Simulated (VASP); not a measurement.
# Sb (P6_3/mmc) in VASP: further runs, part 2 of 2

VASP 6.6.1. Earlier steps stand in the parts before.

## Step 4: Single point, LDA

This run uses another cell than the first one, of 12.84 Å³/atom.

INCAR

```
PREC     = Accurate       # precision mode
ENCUT    = 500            # plane-wave cutoff, eV
EDIFF    = 1E-6           # SCF threshold, eV
ISMEAR   = -1             # smearing method
SIGMA    = 0.05           # smearing width, eV
LREAL    = F              # projectors in reciprocal space
LASPH    = T              # aspherical terms in the spheres
NELM     = 120            # most SCF steps
ALGO     = Normal         # electronic algorithm
ISIF     = 2              # what is computed and relaxed
LWAVE    = F              # write WAVECAR
LCHARG   = T              # write CHGCAR
GGA      = CA             # functional
LELF     = T              # ELF
LVHAR    = T            
NBANDS   = 12             # bands
GGA_COMPAT= F
```

KPOINTS

```
regular mesh
0
Gamma
  14 14 8
```

POSCAR

```
Sb
1.0
    2.6669246315      0.0000000000      0.0000000000
   -1.3334623157      2.3096244809      0.0000000000
    0.0000000000      0.0000000000      4.1683984088
Sb
2
Direct
    0.3333333333      0.6666666667      0.2500000000
    0.6666666667      0.3333333333      0.7500000000
```

Potentials or basis: VASP PAW LDA potentials, release 64 (Sb).

Launch:

```bash
> cat potpaw_LDA.64/Sb/POTCAR > POTCAR
> mpirun -np 1 vasp_std > vasp.out
```

OUTCAR:

```text
PREC = Accurate
   ENCUT = 500
   EDIFF = 1E-6
   ISMEAR = -1
   LREAL = F
   LASPH = T
   NELM = 120
   ISIF = 2
   GGA = CA

 ion  position               nearest neighbor table
   1  0.333  0.667  0.250-   2 2.59   2 2.59   2 2.59   2 2.59   2 2.59   2 2.59   2 3.72   2 3.72
                             2 3.72   2 3.72   2 3.72   2 3.72
   2  0.667  0.333  0.750-   1 2.59   1 2.59   1 2.59   1 2.59   1 2.59   1 2.59   1 3.72   1 3.72
                             1 3.72   1 3.72   1 3.72   1 3.72

  LATTYP: Found a hexagonal cell.
 ALAT       =     2.6669246315
 C/A-ratio  =     1.5629982038

  Lattice vectors:

 A1 = (   2.6669246315,   0.0000000000,   0.0000000000)
 A2 = (  -1.3334623157,   2.3096244809,   0.0000000000)
 A3 = (   0.0000000000,   0.0000000000,   4.1683984088)

Analysis of symmetry for initial positions (statically):
=====================================================================
 Subroutine PRICEL returns:
 Original cell was already a primitive cell.

 Routine SETGRP: Setting up the symmetry group for a
 hexagonal supercell.

 Subroutine GETGRP returns: Found 24 space group operations
 (whereof 12 operations were pure point group operations)
 out of a pool of 24 trial point group operations.

The static configuration has the point symmetry D_3d.
 The point group associated with its full space group is D_6h.

Analysis of symmetry for dynamics (positions and initial velocities):
=====================================================================
 Subroutine PRICEL returns:
 Original cell was already a primitive cell.

 Routine SETGRP: Setting up the symmetry group for a
 hexagonal supercell.

 Subroutine GETGRP returns: Found 24 space group operations
 (whereof 12 operations were pure point group operations)
 out of a pool of 24 trial point group operations.

The dynamic configuration has the point symmetry D_3d.
 The point group associated with its full space group is D_6h.

 Subroutine INISYM returns: Found 24 space group operations
 (whereof 12 operations are pure point group operations),
 and found     1 'primitive' translations
[... 124 lines left out ...]
   LEPSILON=     F    determine dielectric tensor
   LRPA    =     F    only Hartree local field effects (RPA)
 non-spin polarized calculation
  energy-cutoff  :      500.00
  volume of cell :       25.68
 maximum number of plane-waves:       677
 NGX is ok and might be reduce to    20

 number of electron      10.0000001 magnetization

 Free energy of the ion-electron system (eV)
  ---------------------------------------------------
  ext. energy  EPLUGINS =         0.00000000
  ---------------------------------------------------
  free energy    TOTEN  =         1.32834214 eV

  energy without entropy =        1.33515373  energy(sigma->0) =        1.33174794

 E-fermi :  22.5751     XC(G=0): -13.8580

 val. band max:       22.5579093019   @ k =   0.1429   0.1429   0.3750
 cond. band min:      22.5788559907   @ k =   0.3571   0.2143   0.1250
 fundamental gap:      0.0209466888
 Fermi energy:        22.5751404636

 k-point     1 :       0.0000    0.0000    0.0000
  band No.  band energies     occupation
      1       0.7662      2.00000
      2      10.2930      2.00000
      3      11.3393      2.00000
      4      29.1861      0.00000
      5      29.1861      0.00000
      6      30.2207      0.00000
      7      31.5709      0.00000
      8      31.5709      0.00000
      9      31.7458      0.00000
     10      33.4821      0.00000
     11      36.0804      0.00000
     12      36.1618      0.00000
[... 331 lines left out ...]
 k-point    24 :       0.3571    0.2857    0.0000
  band No.  band energies     occupation
      1      10.4904      2.00000
      2      11.0979      2.00000
      3      13.3464      2.00000
      4      19.5374      2.00000
      5      19.7902      2.00000
      6      20.6809      2.00000
      7      20.9081      2.00000
      8      22.4423      1.86891
      9      24.4800      0.00000
     10      36.1218      0.00000
     11      38.2292      0.00000
     12      38.5570      0.00000

 [... further k-points ...]

------------------------ aborting loop because EDIFF is reached ----------------------------------------

  FORCE on cell =-STRESS in cart. coord.  units (eV):
  Direction    XX          YY          ZZ          XY          YZ          ZX
  --------------------------------------------------------------------------------------
  -------------------------------------------------------------------------------------
  Total       40.4244222     40.4244222     40.2998325      0.0000000     -0.0000000      0.0000000
  in kB     2522.5109826   2522.5109827   2514.7365002      0.0000001     -0.0000000      0.0000000
  external PRESSURE =    2519.9194885 kB  Pullay stress =       0.0000000 kB

 VOLUME and BASIS-vectors are now :
 -----------------------------------------------------------------------------
  energy-cutoff  :      500.00
  volume of cell :       25.68
      direct lattice vectors                 reciprocal lattice vectors
     2.666924632  0.000000000  0.000000000     0.374963727  0.216485409  0.000000000
    -1.333462316  2.309624481  0.000000000     0.000000000  0.432970818  0.000000000
     0.000000000  0.000000000  4.168398409     0.000000000  0.000000000  0.239900293

 POSITION                                       TOTAL-FORCE (eV/Angst)
 -----------------------------------------------------------------------------------
     -0.00000      1.53975      1.04210        -0.000000      0.000000      0.000000
      1.33346      0.76987      3.12630         0.000000     -0.000000      0.000000
 -----------------------------------------------------------------------------------
    total drift:                                0.000000     -0.000000      0.000000

  FREE ENERGIE OF THE ION-ELECTRON SYSTEM (eV)
  ---------------------------------------------------
  free  energy   TOTEN  =         1.3283421414 eV

  energy  without entropy=        1.3351537288  energy(sigma->0) =        1.33174794
```

OSZICAR:

```text
N       E                     dE             d eps       ncg     rms          rms(c)
DAV:   1     0.541471351658E+02    0.54147E+02   -0.38114E+03  2880   0.692E+02
DAV:   2     0.274178478320E+01   -0.51405E+02   -0.49712E+02  3884   0.138E+02
DAV:   3     0.970530942428E+00   -0.17713E+01   -0.17505E+01  3480   0.272E+01
DAV:   4     0.958086280435E+00   -0.12445E-01   -0.12442E-01  3328   0.283E+00
DAV:   5     0.957977309762E+00   -0.10897E-03   -0.10897E-03  3468   0.271E-01    0.106E+01
DAV:   6     0.120378745211E+01    0.24581E+00   -0.34791E-02  3120   0.129E+00    0.668E+00
DAV:   7     0.132566644089E+01    0.12188E+00   -0.68978E-02  3152   0.183E+00    0.137E-01
DAV:   8     0.132833338575E+01    0.26669E-02   -0.37506E-03  3084   0.420E-01    0.342E-02
DAV:   9     0.132834160188E+01    0.82161E-05   -0.52617E-05  3700   0.517E-02    0.148E-02
DAV:  10     0.132834214145E+01    0.53957E-06   -0.93432E-07  2500   0.727E-03
   1 F= 0.13283421E+01 E0= 0.13317479E+01  d E =-.681159E-02
```

stdout:

```text
POSCAR found type information on POSCAR Sb
 POSCAR found :  1 types and       2 ions
 scaLAPACK will be used
 LDA part: xc-table for (Slater(with rela. corr.)+CA(PZ))
 , standard interpolation
 POSCAR, INCAR and KPOINTS ok, starting setup
 FFT: planning ... GRIDC
 FFT: planning ... GRID_SOFT
 FFT: planning ... GRID
 WAVECAR not read
 entering main loop
```

Run time: 21 s. Hardware: 1 thread of Intel Xeon 8481C, shared host; peak memory 0.14 GiB.

Results:

```yaml
Free_energy: 1.3283 eV
Pressure: 252.0 GPa
Band_gap_on_the_k_mesh: zero (bands 5 and 6 overlap by 14.61 eV)
```

Stress tensor (GPa, compression positive):
```
252.25   0.00   0.00
  0.00 252.25   0.00
  0.00   0.00 251.47
```

Caveat: the cell stands under pressure; spin-orbit coupling is left out, which moves the levels of the heavy elements.

## Step 5: Single point, LDA (25.68 Å³/atom)

This run uses another cell than the first one, of 25.68 Å³/atom.

INCAR

```
SYSTEM = Sb
PREC = Accurate ; ENCUT = 500
EDIFF = 1E-6 ; ISMEAR = -1
SIGMA = 0.05 ; LREAL = .FALSE.
LASPH = .TRUE. ; NELM = 120
ALGO = Normal ; ISIF = 2
LWAVE = .FALSE. ; LCHARG = .FALSE.
GGA = CA ; NBANDS = 12
GGA_COMPAT = .FALSE.
```

KPOINTS

```
Automatic mesh
0
G
  14 14 8
  0 0 0
```

POSCAR

```
Sb
1.0
    3.3045895964      0.0000000000      0.0000000000
   -1.6522947982      2.8618585396      0.0000000000
    0.0000000000      0.0000000000      5.4298225845
Sb
2
Direct
    0.3333333333      0.6666666667      0.2500000000
    0.6666666667      0.3333333333      0.7500000000
```

Potentials or basis: VASP PAW LDA potentials, release 64 (Sb).

Launch:

```bash
> cat potpaw_LDA.64/Sb/POTCAR > POTCAR
> mpirun -np 1 vasp_std > vasp.out
```

OUTCAR:

```text
SYSTEM = Sb
   PREC = Accurate
   ENCUT = 500
   EDIFF = 1E-6
   ISMEAR = -1
   LREAL = .FALSE.
   LASPH = .TRUE.
   NELM = 120
   ISIF = 2
   GGA = CA

 ion  position               nearest neighbor table
   1  0.333  0.667  0.250-   2 3.32   2 3.32   2 3.32   2 3.32   2 3.32   2 3.32
   2  0.667  0.333  0.750-   1 3.32   1 3.32   1 3.32   1 3.32   1 3.32   1 3.32

  LATTYP: Found a hexagonal cell.
 ALAT       =     3.3045895964
 C/A-ratio  =     1.6431155598

  Lattice vectors:

 A1 = (   3.3045895964,   0.0000000000,   0.0000000000)
 A2 = (  -1.6522947982,   2.8618585396,   0.0000000000)
 A3 = (   0.0000000000,   0.0000000000,   5.4298225845)

Analysis of symmetry for initial positions (statically):
=====================================================================
 Subroutine PRICEL returns:
 Original cell was already a primitive cell.

 Routine SETGRP: Setting up the symmetry group for a
 hexagonal supercell.

 Subroutine GETGRP returns: Found 24 space group operations
 (whereof 12 operations were pure point group operations)
 out of a pool of 24 trial point group operations.

The static configuration has the point symmetry D_3d.
 The point group associated with its full space group is D_6h.

Analysis of symmetry for dynamics (positions and initial velocities):
=====================================================================
 Subroutine PRICEL returns:
 Original cell was already a primitive cell.

 Routine SETGRP: Setting up the symmetry group for a
 hexagonal supercell.

 Subroutine GETGRP returns: Found 24 space group operations
 (whereof 12 operations were pure point group operations)
 out of a pool of 24 trial point group operations.

The dynamic configuration has the point symmetry D_3d.
 The point group associated with its full space group is D_6h.

 Subroutine INISYM returns: Found 24 space group operations
 (whereof 12 operations are pure point group operations),
 and found     1 'primitive' translations

----------------------------------------------------------------------------------------
[... 122 lines left out ...]
   LEPSILON=     F    determine dielectric tensor
   LRPA    =     F    only Hartree local field effects (RPA)
 non-spin polarized calculation
  energy-cutoff  :      500.00
  volume of cell :       51.35
 maximum number of plane-waves:      1324
   NGX = 13   NGY = 13   NGZ = 19

 number of electron      10.0000000 magnetization

 Free energy of the ion-electron system (eV)
  ---------------------------------------------------
  ext. energy  EPLUGINS =         0.00000000
  ---------------------------------------------------
  free energy    TOTEN  =        -9.15018242 eV

  energy without entropy =       -9.13671662  energy(sigma->0) =       -9.14344952

 E-fermi :   9.0786     XC(G=0): -10.5764

 val. band max:        9.0758701700   @ k =   0.3571   0.2143   0.0000
 cond. band min:       9.0880654726   @ k =   0.1429   0.0714   0.1250
 fundamental gap:      0.0121953026
 Fermi energy:         9.0785864420

 k-point     1 :       0.0000    0.0000    0.0000
  band No.  band energies     occupation
      1      -4.2731      2.00000
      2      -0.3403      2.00000
      3       2.9379      2.00000
      4      12.8538      0.00000
      5      12.8538      0.00000
      6      14.5317      0.00000
      7      14.5317      0.00000
      8      14.6238      0.00000
      9      17.0149      0.00000
     10      18.0317      0.00000
     11      19.0241      0.00000
     12      19.0241      0.00000
[... 331 lines left out ...]
 k-point    24 :       0.3571    0.2857    0.0000
  band No.  band energies     occupation
      1       0.4981      2.00000
      2       1.0473      2.00000
      3       4.4817      2.00000
      4       6.5405      2.00000
      5       6.8069      2.00000
      6       7.8312      2.00000
      7       8.2418      2.00000
      8       8.6109      1.99983
      9      12.6906      0.00000
     10      20.0039      0.00000
     11      21.5036      0.00000
     12      21.7344      0.00000

 [... further k-points ...]

------------------------ aborting loop because EDIFF is reached ----------------------------------------

  FORCE on cell =-STRESS in cart. coord.  units (eV):
  Direction    XX          YY          ZZ          XY          YZ          ZX
  --------------------------------------------------------------------------------------
  -------------------------------------------------------------------------------------
  Total        0.0346185      0.0346185      0.0397556      0.0000000      0.0000000      0.0000000
  in kB        1.0801086      1.0801086      1.2403887      0.0000000      0.0000000      0.0000000
  external PRESSURE =       1.1335353 kB  Pullay stress =       0.0000000 kB

 VOLUME and BASIS-vectors are now :
 -----------------------------------------------------------------------------
  energy-cutoff  :      500.00
  volume of cell :       51.35
      direct lattice vectors                 reciprocal lattice vectors
     3.304589596  0.000000000  0.000000000     0.302609438  0.174711640  0.000000000
    -1.652294798  2.861858540  0.000000000     0.000000000  0.349423281  0.000000000
     0.000000000  0.000000000  5.429822585     0.000000000  0.000000000  0.184168080

 POSITION                                       TOTAL-FORCE (eV/Angst)
 -----------------------------------------------------------------------------------
     -0.00000      1.90791      1.35746        -0.000000      0.000000      0.000000
      1.65229      0.95395      4.07237         0.000000     -0.000000      0.000000
 -----------------------------------------------------------------------------------
    total drift:                               -0.000000      0.000000     -0.000000

  FREE ENERGIE OF THE ION-ELECTRON SYSTEM (eV)
  ---------------------------------------------------
  free  energy   TOTEN  =        -9.1501824245 eV

  energy  without entropy=       -9.1367166177  energy(sigma->0) =       -9.14344952
```

OSZICAR:

```text
N       E                     dE             d eps       ncg     rms          rms(c)
DAV:   1     0.334801025365E+02    0.33480E+02   -0.34841E+03  2880   0.644E+02
DAV:   2    -0.727904861038E+01   -0.40759E+02   -0.39494E+02  4008   0.107E+02
DAV:   3    -0.914943482777E+01   -0.18704E+01   -0.18550E+01  3552   0.260E+01
DAV:   4    -0.916413050477E+01   -0.14696E-01   -0.14691E-01  3292   0.280E+00
DAV:   5    -0.916428878602E+01   -0.15828E-03   -0.15828E-03  3456   0.319E-01    0.275E+00
DAV:   6    -0.915518461885E+01    0.91042E-02   -0.31227E-03  3216   0.250E-01    0.158E+00
DAV:   7    -0.915020487026E+01    0.49797E-02   -0.57603E-03  3072   0.340E-01    0.285E-02
DAV:   8    -0.915018302354E+01    0.21847E-04   -0.71988E-05  3420   0.599E-02    0.151E-02
DAV:   9    -0.915018242453E+01    0.59901E-06   -0.14946E-06  2820   0.924E-03
   1 F= -.91501824E+01 E0= -.91434495E+01  d E =-.134658E-01
```

stdout:

```text
POSCAR found type information on POSCAR Sb
 POSCAR found :  1 types and       2 ions
 scaLAPACK will be used
 LDA part: xc-table for (Slater(with rela. corr.)+CA(PZ))
 , standard interpolation
 POSCAR, INCAR and KPOINTS ok, starting setup
 FFT: planning ... GRIDC
 FFT: planning ... GRID_SOFT
 FFT: planning ... GRID
 WAVECAR not read
 entering main loop
```

Wall time 23 s (1 thread of Intel Xeon 8481C, shared host); peak memory 0.18 GiB.

Results:

```yaml
Free_energy: -9.1502 eV
Pressure: 0.1 GPa
Band_gap_on_the_k_mesh: zero (bands 5 and 6 overlap by 7.77 eV)
```

Caveat: spin-orbit coupling is left out, which moves the levels of the heavy elements.

## Step 6: Single point, LDA

This run uses another cell than the first one, of 25.68 Å³/atom.

INCAR

```
SYSTEM = Sb
  PREC = Accurate
  ENCUT = 500
  EDIFF = 1E-6
  ISMEAR = -1
  SIGMA = 0.05
  LREAL = .FALSE.
  LASPH = .TRUE.
  NELM = 120
  ALGO = Normal
  ISIF = 2
  LWAVE = .FALSE.
  LCHARG = .FALSE.
  NBANDS = 12
  GGA_COMPAT = .FALSE.
```

KPOINTS is that of step 5.

POSCAR

```
Sb
1.0
    3.3045895965      0.0000000000      0.0000000000
   -1.6522947983      2.8618585396      0.0000000000
    0.0000000000      0.0000000000      5.4298225845
Sb
2
Direct
    0.3333333333      0.6666666667      0.2500000000
    0.6666666667      0.3333333333      0.7500000000
```

Potentials or basis: VASP PAW LDA potentials, release 64 (Sb).

Launch:

```bash
> cat potpaw_LDA.64/Sb/POTCAR > POTCAR
> mpirun -np 1 vasp_std > vasp.out
```

It used 30 s of CPU time on 1 thread of Intel(R) Xeon(R) Processor (Emerald Rapids), on a shared host.

It converged, with:

```
Free energy            : -9.1502 eV
Pressure               : 0.1 GPa
Band gap on the k mesh : zero (bands 5 and 6 overlap by 7.77 eV)
```

Levels at points of the mesh, in eV from the Fermi level:
```csv
k point,band 3,band 4,band 5,band 6,band 7,band 8
"(0.00, 0.00, 0.00)",-6.14,3.78,3.78,5.45,5.45,5.55
"(0.50, 0.00, 0.00)",-4.51,-3.28,-2.42,-0.21,0.38,3.76
"(0.00, 0.00, 0.50)",-0.92,-0.92,4.61,4.61,4.61,4.61
"(0.50, 0.00, 0.50)",-5.61,-5.61,1.66,1.66,1.80,1.80
```

Caveat: spin-orbit coupling is left out, which moves the levels of the heavy elements.

## Step 7: The runs side by side

| task | cell | gap on the mesh (eV) | pressure (GPa) |
| --- | --- | --- | --- |
| relaxation of shape and atoms at fixed volume | relaxed from a = 2.906, b = 2.906, c = 4.775 Å, angles 90.0, 90.0, 120.0°, 2 atoms | none | 68.1 |
| single point | a = 3.167, b = 3.167, c = 5.203 Å, angles 90.0, 90.0, 120.0°, 2 atoms | none | 12.6 |
| single point | a = 2.667, b = 2.667, c = 4.168 Å, angles 90.0, 90.0, 120.0°, 2 atoms | none | 252.0 |
| single point | a = 3.305, b = 3.305, c = 5.430 Å, angles 90.0, 90.0, 120.0°, 2 atoms | none | 0.1 |

Alike in all rows: level LDA; potentials or basis VASP PAW LDA potentials, release 64 (Sb); no spin polarisation; k mesh 14 × 14 × 8; cutoff (eV) 500; smearing fermi-dirac 0.05 eV.

Caveats: spin-orbit coupling is left out, which moves the levels of the heavy elements; the cell stands under pressure (at least some runs).

Total energies depend on the potentials used, so only differences within one code and one set of settings carry meaning.

The gap in the log of VASP goes by the Fermi energy; the results here count the filled bands.